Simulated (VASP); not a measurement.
# LiTbBr3 (P4mm) in VASP: single point with PBE

Aim: the single point of LiTbBr3 with PBE.

Everything below comes from runs of VASP 6.6.1. Logs are shortened: lines on timing, memory, paths and dates and some standing lists are left out, and cuts for length are marked.

## 1. The cell of the first run

The structure is tetragonal, space group P4mm (No. 99). The conventional cell has a = 5.217 Å, b = 5.217 Å, c = 5.264 Å, α = 90.00°, β = 90.00°, γ = 90.00°. Li (site symmetry 4mm) has 6 Br at 2.52 to 2.75 Å within 3.3 Å. Tb (site symmetry 4mm) has 8 Br at 2.90 to 3.89 Å and 4 Li at 3.99 Å within 4.0 Å. Within 3.9 Å of Br (site symmetry 2mm) lie 2 Li at 2.62 Å and 2 Tb at 2.90 Å and 8 Br at 3.61 to 3.80 Å. Br (site symmetry 4mm) has 2 Li at 2.52 to 2.75 Å within 3.3 Å.

The cell was generated, and may not be a known phase.

## 2. Single point, PBE

Input file INCAR:

```
PREC = Accurate
ENCUT = 750
EDIFF = 1E-6
ISMEAR = 0
SIGMA = 0.1
LREAL = F
LASPH = T
NELM = 200
ALGO = Normal
ISIF = 2
LWAVE = F
LCHARG = T
GGA = PE
LELF = T
LVHAR = T
NBANDS = 24
GGA_COMPAT = F
LMAXMIX = 6
```

Input file KPOINTS:

```
Automatic mesh
0
Gamma
  8 8 8
```

Input file POSCAR:

```
LiTbBr3
1.0
    5.2166890533      0.0000000000      0.0000000000
    0.0000000000      5.2166890533      0.0000000000
    0.0000000000      0.0000000000      5.2644949656
Li Tb Br
1 1 3
Direct
    0.5000000000      0.5000000000      0.4688170517
    0.0000000000      0.0000000000      1.1801753060
    0.5000000000      0.0000000000      0.4208860868
    0.5000000000      0.5000000000      0.9468354188
    0.0000000000      0.5000000000      0.4208860868
```

Potentials or basis: VASP PAW PBE potentials, release 64 (Li_sv, Tb_3, Br), 4f in core.

Started as:

```console
$ cat potpaw_PBE.64/Li_sv/POTCAR potpaw_PBE.64/Tb_3/POTCAR potpaw_PBE.64/Br/POTCAR > POTCAR
$ mpirun -np 1 vasp_std > vasp.out
```

OUTCAR:

```text
PREC = Accurate
   ENCUT = 750
   EDIFF = 1E-6
   ISMEAR = 0
   LREAL = F
   LASPH = T
   NELM = 200
   ISIF = 2
   GGA = PE

 ion  position               nearest neighbor table
   1  0.500  0.500  0.469-   4 2.52   3 2.62   5 2.62   3 2.62   5 2.62
   2  0.000  0.000  0.180-   3 2.90   5 2.90   5 2.90   3 2.90
   3  0.500  0.000  0.421-   1 2.62   1 2.62   2 2.90   2 2.90
   4  0.500  0.500  0.947-   1 2.52
   5  0.000  0.500  0.421-   1 2.62   1 2.62   2 2.90   2 2.90

  LATTYP: Found a simple tetragonal cell.
 ALAT       =     5.2166890533
 C/A-ratio  =     1.0091640333

  Lattice vectors:

 A1 = (   5.2166890533,   0.0000000000,   0.0000000000)
 A2 = (   0.0000000000,   5.2166890533,   0.0000000000)
 A3 = (   0.0000000000,   0.0000000000,   5.2644949656)

Analysis of symmetry for initial positions (statically):
=====================================================================
 Subroutine PRICEL returns:
 Original cell was already a primitive cell.

 Routine SETGRP: Setting up the symmetry group for a
 simple tetragonal supercell.

 Subroutine GETGRP returns: Found  8 space group operations
 (whereof  8 operations were pure point group operations)
 out of a pool of 16 trial point group operations.

The static configuration has the point symmetry C_4v.

Analysis of symmetry for dynamics (positions and initial velocities):
=====================================================================
 Subroutine PRICEL returns:
 Original cell was already a primitive cell.

 Routine SETGRP: Setting up the symmetry group for a
 simple tetragonal supercell.

 Subroutine GETGRP returns: Found  8 space group operations
 (whereof  8 operations were pure point group operations)
 out of a pool of 16 trial point group operations.

The dynamic configuration has the point symmetry C_4v.

 Subroutine INISYM returns: Found  8 space group operations
 (whereof  8 operations are pure point group operations),
 and found     1 'primitive' translations

----------------------------------------------------------------------------------------

                                     Primitive cell

  volume of cell :     143.2671

  direct lattice vectors                    reciprocal lattice vectors
     5.216689053  0.000000000  0.000000000     0.191692468  0.000000000  0.000000000
     0.000000000  5.216689053  0.000000000     0.000000000  0.191692468  0.000000000
     0.000000000  0.000000000  5.264494966     0.000000000  0.000000000  0.189951744

  length of vectors
     5.216689053  5.216689053  5.264494966     0.191692468  0.191692468  0.189951744

  position of ions in fractional coordinates (direct lattice)
     0.500000000  0.500000000  0.468817052
     0.000000000  0.000000000  0.180175306
     0.500000000  0.000000000  0.420886087
     0.500000000  0.500000000  0.946835419
     0.000000000  0.500000000  0.420886087

  ion indices of the primitive-cell ions
   primitive index   ion index
                 1           1
                 2           2
                 3           3
                 4           4
                 5           5

----------------------------------------------------------------------------------------

 KPOINTS: Automatic mesh

Automatic generation of k-mesh.
 Grid dimensions read from file:
 generate k-points for:    8    8    8

 Generating k-lattice:

  Cartesian coordinates                     Fractional coordinates (reciprocal lattice)
     0.023961559  0.000000000  0.000000000     0.125000000  0.000000000  0.000000000
     0.000000000  0.023961559  0.000000000     0.000000000  0.125000000  0.000000000
     0.000000000  0.000000000  0.023743968     0.000000000  0.000000000  0.125000000

  Length of vectors
     0.023961559  0.023961559  0.023743968

  Shift w.r.t. Gamma in fractional coordinates (k-lattice)
     0.000000000  0.000000000  0.000000000

 Subroutine IBZKPT returns following result:
 ===========================================

 Found     75 irreducible k-points:

 Following reciprocal coordinates:
            Coordinates               Weight
  0.000000  0.000000  0.000000      1.000000
  0.125000  0.000000  0.000000      4.000000
  0.250000  0.000000  0.000000      4.000000
  0.375000  0.000000  0.000000      4.000000
  0.500000  0.000000  0.000000      2.000000
  0.125000  0.125000  0.000000      4.000000
[... 16 lines left out ...]
  0.375000  0.125000  0.125000     16.000000
  0.500000  0.125000  0.125000      8.000000
 [... further k-points ...]
   k-points           NKPTS =     75   k-points in BZ     NKDIM =     75   number of bands    NBANDS=     24
   number of dos      NEDOS =    301   number of ions     NIONS =      5
   total plane-waves  NPLWV = 110592
   dimension x,y,z NGX =    48 NGY =   48 NGZ =   48
   dimension x,y,z NGXF=    96 NGYF=   96 NGZF=   96
   ions per type =               1   1   3
   NGX,Y,Z   is equivalent  to a cutoff of  15.30, 15.30, 15.16 a.u.
   NGXF,Y,Z  is equivalent  to a cutoff of  30.59, 30.59, 30.32 a.u.
 SYSTEM =  unknown system
   PREC   = accura    normal or accurate (medium, high low for compatibility)
   ISTART =      0    job   : 0-new  1-cont  2-samecut
   ICHARG =      2    charge: 1-file 2-atom 10-const
   ISPIN  =      1    spin polarized calculation?
   LNONCOLLINEAR =      F non collinear calculations
   LSORBIT =      F    spin-orbit coupling
   LASPH  =      T    aspherical Exc in radial PAW
   ENCUT  =  750.0 eV  55.12 Ry    7.42 a.u.  11.65 11.65 11.76*2*pi/ulx,y,z
   NELM   =    200;   NELMIN=  2; NELMDL= -5     # of ELM steps
   EDIFF  = 0.1E-05   stopping-criterion for ELM
   LREAL  =      F    real-space projection
[... 7 lines left out ...]
   TEBEG  =    0.0;   TEEND  =   0.0 temperature during run
   PSTRESS=    0.0 pullay stress
   NELECT =      33.0000    total number of electrons
   NUPDOWN=      -1.0000    fix difference up-down
   EMIN   =  10.00;   EMAX   =-10.00  energy-range for DOS
   EFERMI =   0.00;   METHOD = LEGACY
   ISMEAR =     0;   SIGMA  =   0.10  broadening in eV -4-tet -1-fermi 0-gaus
   EFERMI_NEDOS =   21; number of points for ismear=-14 and -15
   IALGO  =     38    algorithm
   IMIX   =      4    mixing-type and parameters
     AMIX     =   0.40;   BMIX     =  1.00
     AMIX_MAG =   1.60;   BMIX_MAG =  1.00
  volume/ion in A,a.u.               =      28.65       193.36
  Fermi-wavevector in a.u.,A,eV,Ry     =   1.003531  1.896398 13.702068  1.007074
  Thomas-Fermi vector in A             =   2.136088
   LORBIT       =      0    0 simple, 1 ext, 2 COOP (PROOUT), +10 PAW based schemes
   GGA     = PE    functional components
   LHFCALC =     F    Hartree Fock is set to
   AEXX    =    0.0000 exact exchange contribution
   IVDW    =     0    specifies the selected vdW correction
   LEPSILON=     F    determine dielectric tensor
   LRPA    =     F    only Hartree local field effects (RPA)
 non-spin polarized calculation
 Gauss-broadening in eV      SIGMA  =   0.10
  energy-cutoff  :      750.00
  volume of cell :      143.27
 maximum number of plane-waves:      6748
 NGX is ok and might be reduce to    48
   NGX = 23   NGY = 23   NGZ = 23

 number of electron      33.0000004 magnetization

 Free energy of the ion-electron system (eV)
  ---------------------------------------------------
  ext. energy  EPLUGINS =         0.00000000
  ---------------------------------------------------
  free energy    TOTEN  =       -17.65755771 eV

  energy without entropy =      -17.64450425  energy(sigma->0) =      -17.65103098

 E-fermi :   3.6059     XC(G=0):  -8.3845

 val. band max:        3.6036079683   @ k =   0.3750   0.3750   0.2500
 cond. band min:       3.6088469379   @ k =   0.1250   0.0000   0.0000
 fundamental gap:      0.0052389696
 Fermi energy:         3.6059174605

 k-point     1 :       0.0000    0.0000    0.0000
  band No.  band energies     occupation
      1     -44.0213      2.00000
      2     -21.5553      2.00000
      3     -21.5553      2.00000
      4     -21.3669      2.00000
      5     -13.8127      2.00000
      6     -13.2842      2.00000
[... 16 lines left out ...]
     23       6.4524      0.00000
     24       7.9877      0.00000

 k-point     2 :       0.1250    0.0000    0.0000
  band No.  band energies     occupation
      1     -44.0214      2.00000
      2     -21.5595      2.00000
      3     -21.5552      2.00000
      4     -21.3662      2.00000
      5     -13.7861      2.00000
      6     -13.2963      2.00000
[... 16 lines left out ...]
     23       6.6031      0.00000
     24       8.0210      0.00000

 k-point     3 :       0.2500    0.0000    0.0000
  band No.  band energies     occupation
      1     -44.0213      2.00000
      2     -21.5695      2.00000
      3     -21.5549      2.00000
      4     -21.3645      2.00000
      5     -13.7135      2.00000
      6     -13.3344      2.00000
[... 16 lines left out ...]
     23       7.0144      0.00000
     24       8.3516      0.00000

 k-point     4 :       0.3750    0.0000    0.0000
  band No.  band energies     occupation
      1     -44.0213      2.00000
      2     -21.5794      2.00000
      3     -21.5547      2.00000
      4     -21.3629      2.00000
      5     -13.6140      2.00000
      6     -13.3997      2.00000
[... 16 lines left out ...]
     23       7.6453      0.00000
     24       8.0217      0.00000

 k-point     5 :       0.5000    0.0000    0.0000
  band No.  band energies     occupation
      1     -44.0213      2.00000
      2     -21.5834      2.00000
      3     -21.5546      2.00000
      4     -21.3623      2.00000
      5     -13.5350      2.00000
      6     -13.4647      2.00000
[... 451 lines left out ...]
 k-point    22 :       0.2500    0.1250    0.1250
  band No.  band energies     occupation
      1     -44.0213      2.00000
      2     -21.5693      2.00000
      3     -21.5591      2.00000
      4     -21.3643      2.00000
      5     -13.6837      2.00000
      6     -13.3388      2.00000
[... 16 lines left out ...]
     23       7.0724      0.00000
     24       8.2986      0.00000

 k-point    23 :       0.3750    0.1250    0.1250
  band No.  band energies     occupation
      1     -44.0213      2.00000
      2     -21.5792      2.00000
      3     -21.5588      2.00000
      4     -21.3627      2.00000
      5     -13.5911      2.00000
      6     -13.3965      2.00000
[... 16 lines left out ...]
     23       7.4779      0.00000
     24       8.0331      0.00000

 k-point    24 :       0.5000    0.1250    0.1250
  band No.  band energies     occupation
      1     -44.0213      2.00000
      2     -21.5832      2.00000
      3     -21.5587      2.00000
      4     -21.3621      2.00000
      5     -13.5181      2.00000
      6     -13.4552      2.00000
[... 16 lines left out ...]
     23       7.4596      0.00000
     24       8.3409      0.00000

 [... further k-points ...]

------------------------ aborting loop because EDIFF is reached ----------------------------------------

  FORCE on cell =-STRESS in cart. coord.  units (eV):
  Direction    XX          YY          ZZ          XY          YZ          ZX
  --------------------------------------------------------------------------------------
  -------------------------------------------------------------------------------------
  Total       -0.0073367     -0.0073367     -0.0143509      0.0000000      0.0000000      0.0000000
  in kB       -0.0820469     -0.0820469     -0.1604878      0.0000000      0.0000000      0.0000000
  external PRESSURE =      -0.1081939 kB  Pullay stress =       0.0000000 kB

 VOLUME and BASIS-vectors are now :
 -----------------------------------------------------------------------------
  energy-cutoff  :      750.00
  volume of cell :      143.27
      direct lattice vectors                 reciprocal lattice vectors
     5.216689053  0.000000000  0.000000000     0.191692468  0.000000000  0.000000000
     0.000000000  5.216689053  0.000000000     0.000000000  0.191692468  0.000000000
     0.000000000  0.000000000  5.264494966     0.000000000  0.000000000  0.189951744

 POSITION                                       TOTAL-FORCE (eV/Angst)
 -----------------------------------------------------------------------------------
      2.60834      2.60834      2.46809         0.000000      0.000000      0.005839
      0.00000      0.00000      0.94853         0.000000     -0.000000      0.002871
      2.60834      0.00000      2.21575         0.000000     -0.000000     -0.000868
      2.60834      2.60834      4.98461         0.000000     -0.000000     -0.006975
      0.00000      2.60834      2.21575        -0.000000     -0.000000     -0.000868
 -----------------------------------------------------------------------------------
    total drift:                                0.000000      0.000000      0.000369

  FREE ENERGIE OF THE ION-ELECTRON SYSTEM (eV)
  ---------------------------------------------------
  free  energy   TOTEN  =       -17.6575577073 eV

  energy  without entropy=      -17.6445042528  energy(sigma->0) =      -17.65103098
```

It took 4.3 min on 1 thread of Intel Xeon Platinum 8559C (Emerald Rapids), shared host; peak memory 0.62 GiB.

Results:

```yaml
Free_energy: -17.6576 eV
Pressure: 0.0 GPa
Largest_force: 0.007 eV/Å
Band_gap_on_the_k_mesh: zero (an odd number of electrons rules out a gap without spin polarisation)
```

Forces on the atoms (eV/Å):
```
Li   0.000  0.000  0.006
Tb   0.000  0.000  0.003
Br   0.000  0.000 -0.001
Br   0.000  0.000 -0.007
Br   0.000  0.000 -0.001
```

Caveat: spin-orbit coupling is left out, which moves the levels of the heavy elements; the 4f electrons are frozen in the core, so they carry no moment and show no levels; an odd number of electrons without spin polarisation forces a metal; a magnetic or distorted state may lie lower; the run has no spin polarisation. Spin polarisation is off, so any magnetic state and its effect on volume and gap are missing.
